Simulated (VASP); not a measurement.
Wanted: the native input for a VASP 6.6.1 run.

| Quantity | Value |
| --- | --- |
| Task | single point |
| Functional | LDA |
| Potentials or basis | VASP PAW LDA potentials, release 64 (Zn, O) |
| Cutoff | 520 eV |
| k mesh | 12 × 12 × 1 |
| Occupations | gaussian, width 0.02 eV |
| Spin | no spin polarisation |
| Dipole correction | yes |
| Further INCAR settings | ALGO = Normal; EDIFF = 1e-06; NBANDS = 16; NELMDL = -8 |

The structure of ZnO lies in POSCAR:

```
ZnO
1.0
    3.0780000000      0.0000000000      0.0000000000
   -1.5390000000      2.6656261928      0.0000000000
    0.0000000000      0.0000000000     28.0000000000
Zn O
1 1
Direct
    0.3333333333      0.6666666667      0.5051071429
    0.6666666667      0.3333333333      0.4948928571
```

The input as run:

INCAR

```
PREC = Accurate ; ENCUT = 520
EDIFF = 1E-6 ; ISMEAR = 0
SIGMA = 0.02 ; LREAL = F
LASPH = T ; NELM = 120
ALGO = Normal ; ISIF = 2
LWAVE = F ; LCHARG = F
LDIPOL = T ; IDIPOL = 3
DIPOL = 0.5 0.5 0.500 ; GGA = CA
NBANDS = 16 ; GGA_COMPAT = F
NELMDL = -8
```

KPOINTS

```
Automatic mesh
0
Gamma
  12 12 1
```

Potentials or basis: VASP PAW LDA potentials, release 64 (Zn, O).

Command:

```sh
$ cat potpaw_LDA.64/Zn/POTCAR potpaw_LDA.64/O/POTCAR > POTCAR
$ mpirun -np 1 vasp_std > vasp.out
```

Results of the run:

- Largest force: 0.580 eV/Å
- Band gap on the k mesh: 1.39 eV

Wall time 100 s on 1 thread of Intel Xeon 8481C, on a shared host, peak memory 0.29 GiB.
